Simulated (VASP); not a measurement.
# CdN in VASP: a series of runs

Runs on CdN. Level: PBE. Tasks: single point.

Program: VASP 6.6.1. These are calculated values, not measurements. Logs are shortened: lines on timing, memory, paths and dates and some standing lists are left out, and cuts for length are marked.

## 1. The cell of the first run

The cell holds a disordered packing, 8 atoms: a = 6.307 Å, b = 6.396 Å, c = 4.759 Å, α = 106.53°, β = 88.76°, γ = 106.95°.

## 2. Single point, PBE

File INCAR:

```
PREC     = Accurate       # precision mode
ENCUT    = 520            # plane-wave cutoff, eV
EDIFF    = 1E-7           # SCF threshold, eV
ISMEAR   = -1             # smearing method
SIGMA    = 0.05           # smearing width, eV
LREAL    = F              # projectors in reciprocal space
LASPH    = T              # aspherical terms in the spheres
NELM     = 100            # most SCF steps
ALGO     = Normal         # electronic algorithm
ISIF     = 2              # what is computed and relaxed
LWAVE    = F              # write WAVECAR
LCHARG   = T              # write CHGCAR
GGA      = PE             # functional
LELF     = T              # ELF
LVHAR    = T            
NBANDS   = 44             # bands
```

File KPOINTS:

```
Automatic mesh
0
Gamma
  3 3 3
```

File POSCAR:

```
CdN
1.0
    6.1796560000     -1.2239330000      0.2966760000
   -0.6200900000      6.3403120000     -0.5691900000
   -0.3116730000     -0.9794660000      4.6465690000
N Cd
4 4
Direct
    0.2960943673      0.6698178270      0.3080151218
    0.3209659349      0.2953094914      0.1960920670
    0.2292209933      0.0580786235      0.7350938734
    0.7525696564      0.0569151614      0.5316856772
    0.5443283368      0.9311783330      0.9812190977
    0.5772566778      0.4108024104      0.7100878997
    0.8582637662      0.4676506006      0.2235078795
    0.1234038954      0.4328404409      0.7071244345
```

Potentials or basis: VASP PAW PBE potentials, release 64 (N, Cd).

The run is started by

```bash
> cat potpaw_PBE.64/N/POTCAR potpaw_PBE.64/Cd/POTCAR > POTCAR
> mpirun -np 1 vasp_std > vasp.out
```

OUTCAR:

```text
PREC = Accurate
   ENCUT = 520
   EDIFF = 1E-7
   ISMEAR = -1
   LREAL = F
   LASPH = T
   NELM = 100
   ISIF = 2
   GGA = PE

 ion  position               nearest neighbor table
   1  0.296  0.670  0.308-   7 2.67   5 2.74   8 2.77
   2  0.321  0.295  0.196-   8 2.74   6 2.75
   3  0.229  0.058  0.735-   6 2.68   8 2.71   5 2.75
   4  0.753  0.057  0.532-   5 2.68   6 2.72   5 2.75   8 2.76
   5  0.544  0.931  0.981-   4 2.68   1 2.74   3 2.75   4 2.75   6 3.28   7 3.30   8 3.43   6 3.60

   6  0.577  0.411  0.710-   3 2.68   4 2.72   2 2.75   8 2.91   7 2.92   7 2.93   5 3.28   8 3.41
                             5 3.60
   7  0.858  0.468  0.224-   1 2.67   6 2.92   6 2.93   8 2.93   8 2.97   5 3.30
   8  0.123  0.433  0.707-   3 2.71   2 2.74   4 2.76   1 2.77   6 2.91   7 2.93   7 2.97   6 3.41
                             5 3.43

  LATTYP: Found a triclinic cell.
 ALAT       =     4.7588966343
 B/A-ratio  =     2.3751264750
 C/A-ratio  =     1.6782594160
 COS(alpha) =     0.0067458199
 COS(beta)  =     0.3850997196
 COS(gamma) =     0.8299522649

  Lattice vectors:

 A1 = (   0.3116730000,   0.9794660000,  -4.6465690000)
 A2 = (   6.8030020000,   0.7349990000,  -8.9964620000)
 A3 = (  -5.2478930000,  -4.1369130000,  -4.3740550000)

Analysis of symmetry for initial positions (statically):
=====================================================================
 Subroutine PRICEL returns:
 Original cell was already a primitive cell.

 Routine SETGRP: Setting up the symmetry group for a
 triclinic supercell.

 Subroutine GETGRP returns: Found  1 space group operations
 (whereof  1 operations were pure point group operations)
 out of a pool of  2 trial point group operations.

The static configuration has the point symmetry C_1 .

Analysis of symmetry for dynamics (positions and initial velocities):
=====================================================================
 Subroutine PRICEL returns:
 Original cell was already a primitive cell.

 Routine SETGRP: Setting up the symmetry group for a
 triclinic supercell.

 Subroutine GETGRP returns: Found  1 space group operations
 (whereof  1 operations were pure point group operations)
 out of a pool of  2 trial point group operations.

The dynamic configuration has the point symmetry C_1 .

 Subroutine INISYM returns: Found  1 space group operations
 (whereof  1 operations are pure point group operations),
 and found     1 'primitive' translations

----------------------------------------------------------------------------------------

                                     Primitive cell

  volume of cell :     175.6346

  direct lattice vectors                    reciprocal lattice vectors
     6.179656000 -1.223933000  0.296676000     0.164564339  0.017415087  0.014709293
    -0.620090000  6.340312000 -0.569190000     0.030725748  0.164014726  0.036634178
    -0.311673000 -0.979466000  4.646569000    -0.006743363  0.018979360  0.218760964

  length of vectors
     6.306677169  6.395939737  4.758896634     0.166135698  0.170841930  0.219686250

  position of ions in fractional coordinates (direct lattice)
     0.296094367  0.669817827  0.308015122
     0.320965935  0.295309491  0.196092067
     0.229220993  0.058078624  0.735093873
     0.752569656  0.056915161  0.531685677
     0.544328337  0.931178333  0.981219098
     0.577256678  0.410802410  0.710087900
     0.858263766  0.467650601  0.223507879
     0.123403895  0.432840441  0.707124435

  ion indices of the primitive-cell ions
   primitive index   ion index
                 1           1
                 2           2
                 3           3
                 4           4
                 5           5
                 6           6
                 7           7
                 8           8

----------------------------------------------------------------------------------------

 KPOINTS: Automatic mesh

Automatic generation of k-mesh.
 Grid dimensions read from file:
 generate k-points for:    3    3    3

 Generating k-lattice:

  Cartesian coordinates                     Fractional coordinates (reciprocal lattice)
     0.054854780  0.005805029  0.004903098     0.333333333 -0.000000000  0.000000000
     0.010241916  0.054671575  0.012211393    -0.000000000  0.333333333  0.000000000
    -0.002247788  0.006326453  0.072920321     0.000000000 -0.000000000  0.333333333

  Length of vectors
     0.055378566  0.056947310  0.073228750

  Shift w.r.t. Gamma in fractional coordinates (k-lattice)
     0.000000000  0.000000000  0.000000000

 Subroutine IBZKPT returns following result:
 ===========================================

 Found     14 irreducible k-points:

 Following reciprocal coordinates:
            Coordinates               Weight
  0.000000  0.000000  0.000000      1.000000
  0.333333 -0.000000 -0.000000      2.000000
  0.000000  0.333333  0.000000      2.000000
  0.333333  0.333333 -0.000000      2.000000
 -0.333333  0.333333  0.000000      2.000000
  0.000000 -0.000000  0.333333      2.000000
  0.333333 -0.000000  0.333333      2.000000
 -0.333333 -0.000000  0.333333      2.000000
  0.000000  0.333333  0.333333      2.000000
  0.333333  0.333333  0.333333      2.000000
 -0.333333  0.333333  0.333333      2.000000
  0.000000 -0.333333  0.333333      2.000000
  0.333333 -0.333333  0.333333      2.000000
 -0.333333 -0.333333  0.333333      2.000000
   k-points           NKPTS =     14   k-points in BZ     NKDIM =     14   number of bands    NBANDS=     44
   number of dos      NEDOS =    301   number of ions     NIONS =      8
   total plane-waves  NPLWV =  82944
   dimension x,y,z NGX =    48 NGY =   48 NGZ =   36
   dimension x,y,z NGXF=    96 NGYF=   96 NGZF=   72
   ions per type =               4   4
   NGX,Y,Z   is equivalent  to a cutoff of  12.65, 12.48, 12.58 a.u.
   NGXF,Y,Z  is equivalent  to a cutoff of  25.31, 24.95, 25.15 a.u.
 SYSTEM =  unknown system
   PREC   = accura    normal or accurate (medium, high low for compatibility)
   ISTART =      0    job   : 0-new  1-cont  2-samecut
   ICHARG =      2    charge: 1-file 2-atom 10-const
   ISPIN  =      1    spin polarized calculation?
   LNONCOLLINEAR =      F non collinear calculations
   LSORBIT =      F    spin-orbit coupling
   LASPH  =      T    aspherical Exc in radial PAW
   ENCUT  =  520.0 eV  38.22 Ry    6.18 a.u.  11.73 11.89  8.85*2*pi/ulx,y,z
   NELM   =    100;   NELMIN=  2; NELMDL= -5     # of ELM steps
   EDIFF  = 0.1E-06   stopping-criterion for ELM
   LREAL  =      F    real-space projection
   EDIFFG = 0.1E-05   stopping-criterion for IOM
   NSW    =      0    number of steps for IOM
   IBRION =     -1    ionic relax: 0-MD 1-quasi-New 2-CG
   NFREE  =      0    steps in history (QN), initial steepest desc. (CG)
   ISIF   =      2    stress and relaxation
   ISYM   =      2    0-nonsym 1-usesym 2-fastsym
   POTIM  = 0.5000    time-step for ionic-motion
   TEBEG  =    0.0;   TEEND  =   0.0 temperature during run
   PSTRESS=    0.0 pullay stress
   NELECT =      68.0000    total number of electrons
   NUPDOWN=      -1.0000    fix difference up-down
   EMIN   =  10.00;   EMAX   =-10.00  energy-range for DOS
   EFERMI =   0.00;   METHOD = LEGACY
   ISMEAR =    -1;   SIGMA  =   0.05  broadening in eV -4-tet -1-fermi 0-gaus
   EFERMI_NEDOS =   21; number of points for ismear=-14 and -15
   IALGO  =     38    algorithm
   IMIX   =      4    mixing-type and parameters
     AMIX     =   0.40;   BMIX     =  1.00
     AMIX_MAG =   1.60;   BMIX_MAG =  1.00
  volume/ion in A,a.u.               =      21.95       148.16
  Fermi-wavevector in a.u.,A,eV,Ry     =   1.193185  2.254793 19.370482  1.423690
  Thomas-Fermi vector in A             =   2.329205
   LORBIT       =      0    0 simple, 1 ext, 2 COOP (PROOUT), +10 PAW based schemes
   GGA     = PE    functional components
   LHFCALC =     F    Hartree Fock is set to
   AEXX    =    0.0000 exact exchange contribution
   IVDW    =     0    specifies the selected vdW correction
   LEPSILON=     F    determine dielectric tensor
   LRPA    =     F    only Hartree local field effects (RPA)
 non-spin polarized calculation
  energy-cutoff  :      520.00
  volume of cell :      175.63
 maximum number of plane-waves:      4746
   NGX = 23   NGY = 23   NGZ = 17

 number of electron      68.0000001 magnetization

 Free energy of the ion-electron system (eV)
  ---------------------------------------------------
  ext. energy  EPLUGINS =         0.00000000
  ---------------------------------------------------
  free energy    TOTEN  =       -19.79927103 eV

  energy without entropy =      -19.75638830  energy(sigma->0) =      -19.77782966

 E-fermi :  -0.1982     XC(G=0):  -9.0995

 val. band max:       -0.2121739037   @ k =   0.0000   0.3333   0.3333
 cond. band min:      -0.1839415220   @ k =  -0.3333  -0.3333   0.3333
 fundamental gap:      0.0282323817
 Fermi energy:        -0.1981529864

 k-point     1 :       0.0000    0.0000    0.0000
  band No.  band energies     occupation
      1     -13.4760      2.00000
      2     -12.1730      2.00000
      3     -12.1021      2.00000
      4     -11.4479      2.00000
      5      -9.0428      2.00000
      6      -8.9319      2.00000
[... 36 lines left out ...]
     43       5.3869      0.00000
     44       5.5096      0.00000

 k-point     2 :       0.3333   -0.0000   -0.0000
  band No.  band energies     occupation
      1     -13.4487      2.00000
      2     -12.2225      2.00000
      3     -12.0558      2.00000
      4     -11.4802      2.00000
      5      -8.9931      2.00000
      6      -8.8959      2.00000
[... 36 lines left out ...]
     43       4.7370      0.00000
     44       5.5563      0.00000

 k-point     3 :       0.0000    0.3333    0.0000
  band No.  band energies     occupation
      1     -13.3761      2.00000
      2     -12.4871      2.00000
      3     -12.0298      2.00000
      4     -11.2848      2.00000
      5      -9.0443      2.00000
      6      -8.9317      2.00000
[... 506 lines left out ...]
     43       4.7137      0.00000
     44       5.2968      0.00000

 k-point    14 :      -0.3333   -0.3333    0.3333
  band No.  band energies     occupation
      1     -13.3256      2.00000
      2     -12.2208      2.00000
      3     -12.0351      2.00000
      4     -11.6009      2.00000
      5      -8.9418      2.00000
      6      -8.9027      2.00000
[... 36 lines left out ...]
     43       4.8199      0.00000
     44       5.3653      0.00000

------------------------ aborting loop because EDIFF is reached ----------------------------------------

  FORCE on cell =-STRESS in cart. coord.  units (eV):
  Direction    XX          YY          ZZ          XY          YZ          ZX
  --------------------------------------------------------------------------------------
  -------------------------------------------------------------------------------------
  Total      -10.4035343    -15.6472921    -15.5008304     -1.8540160     -1.2507134     -0.5817639
  in kB      -94.9033106   -142.7380141   -141.4019588    -16.9127382    -11.4092809     -5.3069775
  external PRESSURE =    -126.3477612 kB  Pullay stress =       0.0000000 kB

 VOLUME and BASIS-vectors are now :
 -----------------------------------------------------------------------------
  energy-cutoff  :      520.00
  volume of cell :      175.63
      direct lattice vectors                 reciprocal lattice vectors
     6.179656000 -1.223933000  0.296676000     0.164564339  0.017415087  0.014709293
    -0.620090000  6.340312000 -0.569190000     0.030725748  0.164014726  0.036634178
    -0.311673000 -0.979466000  4.646569000    -0.006743363  0.018979360  0.218760964

 POSITION                                       TOTAL-FORCE (eV/Angst)
 -----------------------------------------------------------------------------------
      1.31841      3.58276      1.13780        -0.597133     -1.887876     -0.781486
      1.73922      1.28745      0.83829         0.128675      0.687202     -1.234857
      1.15138     -0.63231      3.45061         0.832443      1.883501      1.966880
      4.44962     -1.08100      2.66139        -0.409929      0.976298      0.413435
      2.48053      4.27667      4.19077        -0.232758      0.195582      0.025075
      3.09120      1.20259      3.23691        -0.370778     -1.338199     -0.274692
      4.94413      1.69567      1.02699         0.573936      0.341534      0.217036
      0.27380      1.90070      3.07595         0.075544     -0.858043     -0.331391
 -----------------------------------------------------------------------------------
    total drift:                               -0.000354     -0.000082     -0.000073

  FREE ENERGIE OF THE ION-ELECTRON SYSTEM (eV)
  ---------------------------------------------------
  free  energy   TOTEN  =       -19.7992710284 eV

  energy  without entropy=      -19.7563882985  energy(sigma->0) =      -19.77782966
```

It took 77 s on 1 thread of Intel Xeon 6975P-C (Granite Rapids), shared host; peak memory 0.31 GiB.

What came out:

- Free energy: -19.7993 eV
- Pressure: -12.6 GPa
- Largest force: 2.848 eV/Å
- Band gap on the k mesh: 0.03 eV (least direct gap 0.19 eV)

Forces in eV/Å, atoms in the order of the input:
```
N   -0.597 -1.888 -0.781
N    0.129  0.687 -1.235
N    0.832  1.884  1.967
N   -0.410  0.976  0.413
Cd  -0.233  0.196  0.025
Cd  -0.371 -1.338 -0.275
Cd   0.574  0.342  0.217
Cd   0.076 -0.858 -0.331
```

Levels at points of the mesh, in eV from the valence-band top:
```csv
k point,band 32,band 33,band 34,band 35,band 36,band 37
"(0.00, 0.00, 0.00)",-0.59,-0.45,-0.31,0.22,0.49,1.00
```

Caveat: the k points lie up to 0.46 Å⁻¹ apart.

## 3. Single point, PBE

File INCAR:

```
PREC = Accurate
ENCUT = 520
EDIFF = 1E-6
ISMEAR = -1
SIGMA = 0.05
LREAL = F
LASPH = T
NELM = 100
ALGO = Normal
ISIF = 2
LWAVE = F
LCHARG = T
GGA = PE
LELF = T
LVHAR = T
NBANDS = 44
```

File KPOINTS:

```
regular mesh
0
Gamma
  3 3 3
```

File POSCAR:

```
CdN
1.0
    6.1796560000     -1.2239330000      0.2966760000
   -0.6200900000      6.3403120000     -0.5691900000
   -0.3116730000     -0.9794660000      4.6465690000
N Cd
4 4
Direct
    0.2877833919      0.6598399261      0.2997443623
    0.3232274987      0.2977582634      0.1945687634
    0.2341347355      0.0694989030      0.7381792724
    0.7518800709      0.0580702296      0.5413700350
    0.5455233075      0.9318215661      0.9813270489
    0.5774360276      0.4095374666      0.7081137114
    0.8581207343      0.4677431458      0.2219925916
    0.1224002397      0.4327410180      0.7101352948
```

Potentials or basis: VASP PAW PBE potentials, release 64 (N, Cd).

The run is started by

```bash
> cat potpaw_PBE.64/N/POTCAR potpaw_PBE.64/Cd/POTCAR > POTCAR
> mpirun -np 1 vasp_std > vasp.out
```

Run time: 74 s. Hardware: 1 thread of Intel Xeon 6975P-C (Granite Rapids), shared host; peak memory 0.31 GiB.

The run converged. Its results:

| Property | Result |
| --- | --- |
| Free energy | -20.1509 eV |
| Pressure | -12.5 GPa |
| Largest force | 3.072 eV/Å |
| Band gap on the k mesh | 0.01 eV (least direct gap 0.17 eV) |

Forces in eV/Å, atoms in the order of the input:
```
N   -0.542 -2.102 -0.847
N   -0.006  0.812 -1.397
N    0.843  1.993  2.181
N   -0.412  0.979  0.444
Cd  -0.168  0.192 -0.038
Cd  -0.375 -1.342 -0.281
Cd   0.566  0.343  0.268
Cd   0.094 -0.875 -0.330
```

Stress tensor (GPa, compression positive):
```
 -9.27  -1.54  -0.54
 -1.54 -14.30  -1.06
 -0.54  -1.06 -13.95
```

Levels at points of the mesh, in eV from the valence-band top:
```csv
k point,band 31,band 32,band 33,band 34,band 35,band 36,band 37,band 38
"(0.00, 0.00, 0.00)",-0.81,-0.61,-0.49,-0.38,0.24,0.61,1.03,1.41
```

Caveat: the k points lie up to 0.46 Å⁻¹ apart.
